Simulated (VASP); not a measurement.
# Ti3C (Pm-3m) in VASP: notebook

Runs on Ti3C. Level: PBE. Tasks: single point, relaxation of cell and atoms.

Everything below comes from runs of VASP 6.6.1. Logs are shortened: lines on timing, memory, paths and dates and some standing lists are left out, and cuts for length are marked.

**1. The cell of the first run**

The structure is cubic, space group Pm-3m (No. 221). Conventional cell: a = 3.716 Å, b = 3.716 Å, c = 3.716 Å, α = 90.00°, β = 90.00°, γ = 90.00°. Ti (site symmetry 4/mmm) has 8 Ti at 2.63 Å and 4 C at 2.63 Å within 3.5 Å. C (site symmetry m-3m) has 12 Ti at 2.63 Å within 3.5 Å.

The cell was generated, and may not be a known phase.

**2. Single point, PBE**

Input file INCAR:

```
SYSTEM = Ti3C
ALGO     = Normal         ! electronic algorithm
EDIFF    = 1E-6           ! SCF threshold, eV
ENCUT    = 600            ! plane-wave cutoff, eV
GGA      = PE             ! functional
GGA_COMPAT= .FALSE.      
ISIF     = 2              ! what is computed and relaxed
ISMEAR   = 0              ! smearing method
LASPH    = .TRUE.         ! aspherical terms in the spheres
LCHARG   = .FALSE.        ! write CHGCAR
LREAL    = .FALSE.        ! projectors in reciprocal space
LWAVE    = .FALSE.        ! write WAVECAR
NBANDS   = 28             ! bands
NELM     = 120            ! most SCF steps
PREC     = Accurate       ! precision mode
SIGMA    = 0.2            ! smearing width, eV
```

Input file KPOINTS:

```
k-points
0
G
  5 5 5
  0 0 0
```

Input file POSCAR:

```
Ti3C
1.0
    3.7155147479      0.0000000000      0.0000000000
    0.0000000000      3.7155147479      0.0000000000
    0.0000000000      0.0000000000      3.7155147479
Ti C
3 1
Direct
    0.5000000000      0.5000000000      0.0000000000
    0.5000000000      0.0000000000      0.5000000000
    0.0000000000      0.5000000000      0.5000000000
    0.0000000000      0.0000000000      0.0000000000
```

Potentials or basis: VASP PAW PBE potentials, release 64 (Ti_sv, C).

Command:

```bash
> cat potpaw_PBE.64/Ti_sv/POTCAR potpaw_PBE.64/C/POTCAR > POTCAR
> mpirun -np 1 vasp_std > vasp.out
```

OUTCAR:

```text
SYSTEM = Ti3C
   EDIFF = 1E-6
   ENCUT = 600
   GGA = PE
   ISIF = 2
   ISMEAR = 0
   LASPH = .TRUE.
   LREAL = .FALSE.
   NELM = 120
   PREC = Accurate

 ion  position               nearest neighbor table
   1  0.500  0.500  0.000-   2 2.63   3 2.63   2 2.63   3 2.63   2 2.63   2 2.63   3 2.63   3 2.63

   2  0.500  0.000  0.500-   1 2.63   3 2.63   1 2.63   1 2.63   3 2.63   1 2.63   3 2.63   3 2.63

   3  0.000  0.500  0.500-   1 2.63   2 2.63   1 2.63   2 2.63   1 2.63   2 2.63   1 2.63   2 2.63

   4  0.000  0.000  0.000-

  LATTYP: Found a simple cubic cell.
 ALAT       =     3.7155147479

  Lattice vectors:

 A1 = (   3.7155147479,   0.0000000000,   0.0000000000)
 A2 = (   0.0000000000,   3.7155147479,   0.0000000000)
 A3 = (   0.0000000000,   0.0000000000,   3.7155147479)

Analysis of symmetry for initial positions (statically):
=====================================================================
 Subroutine PRICEL returns:
 Original cell was already a primitive cell.

 Routine SETGRP: Setting up the symmetry group for a
 simple cubic supercell.

 Subroutine GETGRP returns: Found 48 space group operations
 (whereof 48 operations were pure point group operations)
 out of a pool of 48 trial point group operations.

The static configuration has the point symmetry O_h .

Analysis of symmetry for dynamics (positions and initial velocities):
=====================================================================
 Subroutine PRICEL returns:
 Original cell was already a primitive cell.

 Routine SETGRP: Setting up the symmetry group for a
 simple cubic supercell.

 Subroutine GETGRP returns: Found 48 space group operations
 (whereof 48 operations were pure point group operations)
 out of a pool of 48 trial point group operations.

The dynamic configuration has the point symmetry O_h .

 Subroutine INISYM returns: Found 48 space group operations
 (whereof 48 operations are pure point group operations),
 and found     1 'primitive' translations

----------------------------------------------------------------------------------------

                                     Primitive cell

  volume of cell :      51.2929

  direct lattice vectors                    reciprocal lattice vectors
     3.715514748  0.000000000  0.000000000     0.269141712  0.000000000  0.000000000
     0.000000000  3.715514748  0.000000000     0.000000000  0.269141712  0.000000000
     0.000000000  0.000000000  3.715514748     0.000000000  0.000000000  0.269141712

  length of vectors
     3.715514748  3.715514748  3.715514748     0.269141712  0.269141712  0.269141712

  position of ions in fractional coordinates (direct lattice)
     0.500000000  0.500000000  0.000000000
     0.500000000  0.000000000  0.500000000
     0.000000000  0.500000000  0.500000000
     0.000000000  0.000000000  0.000000000

  ion indices of the primitive-cell ions
   primitive index   ion index
                 1           1
                 2           2
                 3           3
                 4           4

----------------------------------------------------------------------------------------

 KPOINTS: k-points

Automatic generation of k-mesh.
 Grid dimensions read from file:
 generate k-points for:    5    5    5

 Generating k-lattice:

  Cartesian coordinates                     Fractional coordinates (reciprocal lattice)
     0.053828342  0.000000000  0.000000000     0.200000000  0.000000000  0.000000000
     0.000000000  0.053828342  0.000000000     0.000000000  0.200000000  0.000000000
     0.000000000  0.000000000  0.053828342     0.000000000  0.000000000  0.200000000

  Length of vectors
     0.053828342  0.053828342  0.053828342

  Shift w.r.t. Gamma in fractional coordinates (k-lattice)
     0.000000000  0.000000000  0.000000000

 Subroutine IBZKPT returns following result:
 ===========================================

 Found     10 irreducible k-points:

 Following reciprocal coordinates:
            Coordinates               Weight
  0.000000  0.000000  0.000000      1.000000
  0.200000  0.000000  0.000000      6.000000
  0.400000  0.000000  0.000000      6.000000
  0.200000  0.200000  0.000000     12.000000
  0.400000  0.200000  0.000000     24.000000
  0.400000  0.400000  0.000000     12.000000
  0.200000  0.200000  0.200000      8.000000
  0.400000  0.200000  0.200000     24.000000
  0.400000  0.400000  0.200000     24.000000
  0.400000  0.400000  0.400000      8.000000
   k-points           NKPTS =     10   k-points in BZ     NKDIM =     10   number of bands    NBANDS=     28
   number of dos      NEDOS =    301   number of ions     NIONS =      4
   total plane-waves  NPLWV =  27000
   dimension x,y,z NGX =    30 NGY =   30 NGZ =   30
   dimension x,y,z NGXF=    60 NGYF=   60 NGZF=   60
   ions per type =               3   1
   NGX,Y,Z   is equivalent  to a cutoff of  13.42, 13.42, 13.42 a.u.
   NGXF,Y,Z  is equivalent  to a cutoff of  26.85, 26.85, 26.85 a.u.
 SYSTEM =  Ti3C
   PREC   = accura    normal or accurate (medium, high low for compatibility)
   ISTART =      0    job   : 0-new  1-cont  2-samecut
   ICHARG =      2    charge: 1-file 2-atom 10-const
   ISPIN  =      1    spin polarized calculation?
   LNONCOLLINEAR =      F non collinear calculations
   LSORBIT =      F    spin-orbit coupling
   LASPH  =      T    aspherical Exc in radial PAW
   ENCUT  =  600.0 eV  44.10 Ry    6.64 a.u.   7.42  7.42  7.42*2*pi/ulx,y,z
   NELM   =    120;   NELMIN=  2; NELMDL= -5     # of ELM steps
   EDIFF  = 0.1E-05   stopping-criterion for ELM
   LREAL  =      F    real-space projection
   EDIFFG = 0.1E-04   stopping-criterion for IOM
   NSW    =      0    number of steps for IOM
   IBRION =     -1    ionic relax: 0-MD 1-quasi-New 2-CG
   NFREE  =      0    steps in history (QN), initial steepest desc. (CG)
   ISIF   =      2    stress and relaxation
   ISYM   =      2    0-nonsym 1-usesym 2-fastsym
   POTIM  = 0.5000    time-step for ionic-motion
   TEBEG  =    0.0;   TEEND  =   0.0 temperature during run
   PSTRESS=    0.0 pullay stress
   NELECT =      40.0000    total number of electrons
   NUPDOWN=      -1.0000    fix difference up-down
   EMIN   =  10.00;   EMAX   =-10.00  energy-range for DOS
   EFERMI =   0.00;   METHOD = LEGACY
   ISMEAR =     0;   SIGMA  =   0.20  broadening in eV -4-tet -1-fermi 0-gaus
   EFERMI_NEDOS =   21; number of points for ismear=-14 and -15
   IALGO  =     38    algorithm
   IMIX   =      4    mixing-type and parameters
     AMIX     =   0.40;   BMIX     =  1.00
     AMIX_MAG =   1.60;   BMIX_MAG =  1.00
  volume/ion in A,a.u.               =      12.82        86.54
  Fermi-wavevector in a.u.,A,eV,Ry     =   1.506870  2.847572 30.894174  2.270658
  Thomas-Fermi vector in A             =   2.617531
   LORBIT       =      0    0 simple, 1 ext, 2 COOP (PROOUT), +10 PAW based schemes
   GGA     = PE    functional components
   LHFCALC =     F    Hartree Fock is set to
   AEXX    =    0.0000 exact exchange contribution
   IVDW    =     0    specifies the selected vdW correction
   LEPSILON=     F    determine dielectric tensor
   LRPA    =     F    only Hartree local field effects (RPA)
 non-spin polarized calculation
 Gauss-broadening in eV      SIGMA  =   0.20
  energy-cutoff  :      600.00
  volume of cell :       51.29
 maximum number of plane-waves:      1743
 NGX is ok and might be reduce to    30

 number of electron      39.9999978 magnetization

 Free energy of the ion-electron system (eV)
  ---------------------------------------------------
  ext. energy  EPLUGINS =         0.00000000
  ---------------------------------------------------
  free energy    TOTEN  =       -31.24538576 eV

  energy without entropy =      -31.15372791  energy(sigma->0) =      -31.19955683

 E-fermi :   9.8542     XC(G=0): -12.3110

 val. band max:        9.7409308597   @ k =   0.4000   0.4000   0.2000
 cond. band min:       9.8713666458   @ k =   0.2000   0.2000   0.0000
 fundamental gap:      0.1304357861
 Fermi energy:         9.8542487765

 k-point     1 :       0.0000    0.0000    0.0000
  band No.  band energies     occupation
      1     -46.8377      2.00000
      2     -46.4535      2.00000
      3     -46.4535      2.00000
      4     -23.4738      2.00000
      5     -23.4738      2.00000
      6     -23.4738      2.00000
[... 20 lines left out ...]
     27      13.6727      0.00000
     28      13.6727      0.00000

 k-point     2 :       0.2000    0.0000    0.0000
  band No.  band energies     occupation
      1     -46.8057      2.00000
      2     -46.4860      2.00000
      3     -46.4529      2.00000
      4     -23.4154      2.00000
      5     -23.4154      2.00000
      6     -23.3916      2.00000
[... 20 lines left out ...]
     27      13.2695      0.00000
     28      13.6698      0.00000

 k-point     3 :       0.4000    0.0000    0.0000
  band No.  band energies     occupation
      1     -46.7312      2.00000
      2     -46.5613      2.00000
      3     -46.4519      2.00000
      4     -23.2889      2.00000
      5     -23.2889      2.00000
      6     -23.1855      2.00000
[... 20 lines left out ...]
     27      12.7945      0.00000
     28      13.1576      0.00000

 k-point     4 :       0.2000    0.2000    0.0000
  band No.  band energies     occupation
      1     -46.7761      2.00000
      2     -46.4976      2.00000
      3     -46.4703      2.00000
      4     -23.4543      2.00000
      5     -23.3560      2.00000
      6     -23.2510      2.00000
[... 144 lines left out ...]
     27      12.5809      0.00000
     28      12.9864      0.00000

 k-point     9 :       0.4000    0.4000    0.2000
  band No.  band energies     occupation
      1     -46.6317      2.00000
      2     -46.5671      2.00000
      3     -46.5396      2.00000
      4     -23.5103      2.00000
      5     -23.4201      2.00000
      6     -23.2615      2.00000
[... 20 lines left out ...]
     27      12.8155      0.00000
     28      12.8507      0.00000

 k-point    10 :       0.4000    0.4000    0.4000
  band No.  band energies     occupation
      1     -46.6027      2.00000
      2     -46.5657      2.00000
      3     -46.5657      2.00000
      4     -23.6695      2.00000
      5     -23.4322      2.00000
      6     -23.4269      2.00000
[... 20 lines left out ...]
     27      12.7958      0.00000
     28      12.8017      0.00000

------------------------ aborting loop because EDIFF is reached ----------------------------------------

  FORCE on cell =-STRESS in cart. coord.  units (eV):
  Direction    XX          YY          ZZ          XY          YZ          ZX
  --------------------------------------------------------------------------------------
  -------------------------------------------------------------------------------------
  Total       -0.2510458     -0.2510458     -0.2510458     -0.0000000      0.0000000     -0.0000000
  in kB       -7.8416352     -7.8416352     -7.8416352     -0.0000000      0.0000000     -0.0000000
  external PRESSURE =      -7.8416352 kB  Pullay stress =       0.0000000 kB

 VOLUME and BASIS-vectors are now :
 -----------------------------------------------------------------------------
  energy-cutoff  :      600.00
  volume of cell :       51.29
      direct lattice vectors                 reciprocal lattice vectors
     3.715514748  0.000000000  0.000000000     0.269141712  0.000000000  0.000000000
     0.000000000  3.715514748  0.000000000     0.000000000  0.269141712  0.000000000
     0.000000000  0.000000000  3.715514748     0.000000000  0.000000000  0.269141712

 POSITION                                       TOTAL-FORCE (eV/Angst)
 -----------------------------------------------------------------------------------
      1.85776      1.85776      0.00000         0.000000      0.000000      0.000000
      1.85776      0.00000      1.85776         0.000000      0.000000      0.000000
      0.00000      1.85776      1.85776         0.000000      0.000000      0.000000
      0.00000      0.00000      0.00000         0.000000      0.000000      0.000000
 -----------------------------------------------------------------------------------
    total drift:                                0.000000      0.000000     -0.000000

  FREE ENERGIE OF THE ION-ELECTRON SYSTEM (eV)
  ---------------------------------------------------
  free  energy   TOTEN  =       -31.2453857584 eV

  energy  without entropy=      -31.1537279107  energy(sigma->0) =      -31.19955683
```

Wall time 20 s (1 thread of Intel Xeon (Emerald Rapids), shared host); peak memory 0.17 GiB.

What came out:

```yaml
Free_energy: -31.2454 eV
Pressure: -0.8 GPa
Band_gap_on_the_k_mesh: zero (bands 20 and 21 overlap by 1.75 eV)
```

Levels at points of the mesh, in eV from the Fermi level:
```
           k point  band 18  band 19  band 20  band 21  band 22  band 23
(0.00, 0.00, 0.00)    -1.80    -1.80    -1.30    -1.30    -1.30     2.14
```

**3. Relaxation of cell and atoms, PBE**

This run uses another cell than the first one, of 14.04 Å³/atom.

Input file INCAR:

```
PREC = Accurate ; ENCUT = 600
EDIFF = 1E-7 ; ISMEAR = 0
SIGMA = 0.2 ; LREAL = F
LASPH = T ; NELM = 120
ALGO = Normal ; ISIF = 3
LWAVE = F ; LCHARG = F
GGA = PE ; IBRION = 2
NSW = 36 ; EDIFFG = -0.08
GGA_COMPAT = F ; NELMIN = 4
```

Input file KPOINTS:

```
regular mesh
0
Gamma
  5 5 5
```

Input file POSCAR:

```
Ti3C
1.0
    3.8298519600      0.0000000000      0.0000000000
    0.0000000000      3.8298519600      0.0000000000
    0.0000000000      0.0000000000      3.8298519600
Ti C
3 1
Direct
    0.5000000000      0.5000000000      0.0000000000
    0.5000000000      0.0000000000      0.5000000000
    0.0000000000      0.5000000000      0.5000000000
    0.0000000000      0.0000000000      0.0000000000
```

Potentials or basis: VASP PAW PBE potentials, release 64 (Ti_sv, C).

Command:

```bash
> cat potpaw_PBE.64/Ti_sv/POTCAR potpaw_PBE.64/C/POTCAR > POTCAR
> mpirun -np 1 vasp_std > vasp.out
```

OUTCAR:

```text
PREC = Accurate
   ENCUT = 600
   EDIFF = 1E-7
   ISMEAR = 0
   LREAL = F
   LASPH = T
   NELM = 120
   ISIF = 3
   GGA = PE
   IBRION = 2
   NSW = 36
   EDIFFG = -0.08
   NELMIN = 4

 ion  position               nearest neighbor table
   1  0.500  0.500  0.000-   2 2.71   3 2.71   2 2.71   3 2.71   2 2.71   2 2.71   3 2.71   3 2.71

   2  0.500  0.000  0.500-   1 2.71   3 2.71   1 2.71   1 2.71   3 2.71   1 2.71   3 2.71   3 2.71

   3  0.000  0.500  0.500-   1 2.71   2 2.71   1 2.71   2 2.71   1 2.71   2 2.71   1 2.71   2 2.71

   4  0.000  0.000  0.000-

  LATTYP: Found a simple cubic cell.
 ALAT       =     3.8298519600

  Lattice vectors:

 A1 = (   3.8298519600,   0.0000000000,   0.0000000000)
 A2 = (   0.0000000000,   3.8298519600,   0.0000000000)
 A3 = (   0.0000000000,   0.0000000000,   3.8298519600)

[... 203 lines left out ...]
 number of electron      40.0000006 magnetization

 E-fermi :  10.5717     XC(G=0): -12.6071

 val. band max:       10.5046265260   @ k =   0.4000   0.4000   0.2000
 cond. band min:      10.5762973456   @ k =   0.2000   0.2000   0.0000
 fundamental gap:      0.0716708196
 Fermi energy:        10.5716735196

 k-point     1 :       0.0000    0.0000    0.0000
  band No.  band energies     occupation
      1     -46.0908      2.00000
      2     -45.6166      2.00000
      3     -45.6166      2.00000
      4     -22.7902      2.00000
      5     -22.7902      2.00000
      6     -22.7902      2.00000
[... 296 lines left out ...]
--------------------------------------- Ionic step        3  -------------------------------------------

 number of electron      40.0000000 magnetization

 Free energy of the ion-electron system (eV)
  ---------------------------------------------------
  ext. energy  EPLUGINS =         0.00000000
  ---------------------------------------------------
  free energy    TOTEN  =       -31.25025926 eV

  energy without entropy =      -31.15826779  energy(sigma->0) =      -31.20426352

 E-fermi :   9.9218     XC(G=0): -12.3393

 val. band max:        9.8127786805   @ k =   0.4000   0.4000   0.2000
 cond. band min:       9.9379382043   @ k =   0.2000   0.2000   0.0000
 fundamental gap:      0.1251595238
 Fermi energy:         9.9218268174

 k-point     1 :       0.0000    0.0000    0.0000
  band No.  band energies     occupation
      1     -46.7665      2.00000
      2     -46.3744      2.00000
      3     -46.3744      2.00000
      4     -23.4085      2.00000
      5     -23.4085      2.00000
      6     -23.4085      2.00000
[... 290 lines left out ...]
  FREE ENERGIE OF THE ION-ELECTRON SYSTEM (eV)
  ---------------------------------------------------
  free  energy   TOTEN  =       -31.2502592614 eV

  energy  without entropy=      -31.1582677860  energy(sigma->0) =      -31.20426352

 reached required accuracy - stopping structural energy minimisation
```

OSZICAR:

```text
N       E                     dE             d eps       ncg     rms          rms(c)
DAV:   1     0.495592260114E+03    0.49559E+03   -0.23128E+04   480   0.228E+03
DAV:   2     0.298682793456E+02   -0.46572E+03   -0.46265E+03   480   0.608E+02
DAV:   3    -0.291022421523E+02   -0.58971E+02   -0.58328E+02   904   0.175E+02
[... 41 lines left out ...]
DAV:   9    -0.312502524384E+02   -0.33822E-03   -0.11730E-03   664   0.224E-01    0.485E-02
DAV:  10    -0.312502591489E+02   -0.67105E-05   -0.17164E-04   656   0.800E-02    0.280E-03
DAV:  11    -0.312502595595E+02   -0.41054E-06   -0.85651E-06   776   0.158E-02    0.197E-03
DAV:  12    -0.312502592404E+02    0.31905E-06   -0.15639E-06   632   0.561E-03    0.127E-03
DAV:  13    -0.312502592614E+02   -0.21016E-07   -0.90816E-08   400   0.232E-03
   3 F= -.31250259E+02 E0= -.31204264E+02  d E =-.200149E+00
```

Run time: 86 s. Hardware: 1 thread of Intel Xeon 8481C, shared host; peak memory 0.19 GiB.

What came out:

```yaml
Free_energy: -31.2503 eV
Relaxed_volume: 12.75 Å³/atom
Relaxed_cell: a = 3.709 Å, b = 3.709 Å, c = 3.709 Å, α = 90.00°, β = 90.00°, γ = 90.00°
Space_group_after_relaxing_to_0.1_Å: Pm-3m (No. 221)
Energy_gained_by_relaxing: 50.0 meV/atom
Ionic_steps: 3
Pressure_after_relaxing: 0.0 GPa
Band_gap_on_the_k_mesh: zero (bands 20 and 21 overlap by 1.75 eV)
```

The path:
| step | energy change (eV) | largest force (eV/Å) | pressure (GPa) | volume (Å³) |
| --- | --- | --- | --- | --- |
| 1 | 0.0000 | 0.0000 | -11.46 | 56.18 |
| 2 | -0.1363 | 0.0000 | 8.21 | 48.40 |
| 3 | -0.2001 | 0.0000 | -0.02 | 51.01 |

Final structure:
```
Ti C
1.0
     3.70858    0.00000    0.00000
     0.00000    3.70858    0.00000
     0.00000    0.00000    3.70858
Ti C
3 1
Direct
  0.50000 0.50000 0.00000
  0.50000 0.00000 0.50000
  0.00000 0.50000 0.50000
  0.00000 0.00000 0.00000
```

The gap in the log of VASP goes by the Fermi energy; the results here count the filled bands.